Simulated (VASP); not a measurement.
Set up this calculation in VASP 6.6.1, as the native input.

* Task: relaxation of cell and atoms
* Functional: BLYP
* Potentials or basis: VASP PAW PBE potentials, release 64 (Sb)
* Cutoff: 500 eV
* k mesh: 12 × 12 × 12
* Occupations: fermi-dirac, width 0.1 eV
* Spin: no spin polarisation
* Dipole correction: no
* Further INCAR settings: ALGO = Normal; EDIFF = 1e-07; IBRION = 2; EDIFFG = -0.01; NSW = 80; ISIF = 3

The structure of Sb lies in POSCAR:

```
Sb
1.0
   -1.8941349331      1.8941349331      1.8941349331
    1.8941349331     -1.8941349331      1.8941349331
    1.8941349331      1.8941349331     -1.8941349331
Sb
1
Direct
    0.0000000000      0.0000000000      0.0000000000
```

This isn't the form of Sb at room conditions, which is rhombohedral.

These files were run (other wordings do the same):

INCAR

```
AGGAC = 1.0 ; AGGAX = 1.0
ALDAC = 0.0 ; ALDAX = 1.0
ALGO = Normal ; EDIFF = 1E-7
EDIFFG = -0.01 ; ENCUT = 500
GGA = B5 ; GGA_COMPAT = False
IBRION = 2 ; ISIF = 3
ISMEAR = -1 ; LASPH = True
LCHARG = False ; LREAL = False
LWAVE = False ; NELM = 120
NELMIN = 4 ; NSW = 80
PREC = Accurate ; SIGMA = 0.1
```

KPOINTS

```
k-points
0
Gamma
  12 12 12
```

Potentials or basis: VASP PAW PBE potentials, release 64 (Sb).

The run is started by

```bash
$ cat potpaw_PBE.64/Sb/POTCAR > POTCAR
$ mpirun -np 1 vasp_std > vasp.out
```

Results of the run:

```
Relaxed volume                        : 30.02 Å³/atom
Relaxed cell                          : a = 3.391 Å, b = 3.391 Å, c = 3.391 Å, α = 109.47°, β = 109.47°, γ = 109.47°
Space group after relaxing (to 0.1 Å) : Im-3m (No. 229)
Energy gained by relaxing             : 47.2 meV/atom
Ionic steps                           : 3
Pressure after relaxing               : 0.0 GPa
Band gap on the k mesh                : zero (an odd number of electrons rules out a gap without spin polarisation)
```

Caveat: the PAW data sets were made with another functional, which shifts forces and pressure a little; spin-orbit coupling is left out, which moves the levels of the heavy elements; an odd number of electrons without spin polarisation forces a metal; a magnetic or distorted state may lie lower.

Run time: 48 s on 1 thread of Intel Xeon 8259CL, with other jobs on the host, peak memory 0.15 GiB.
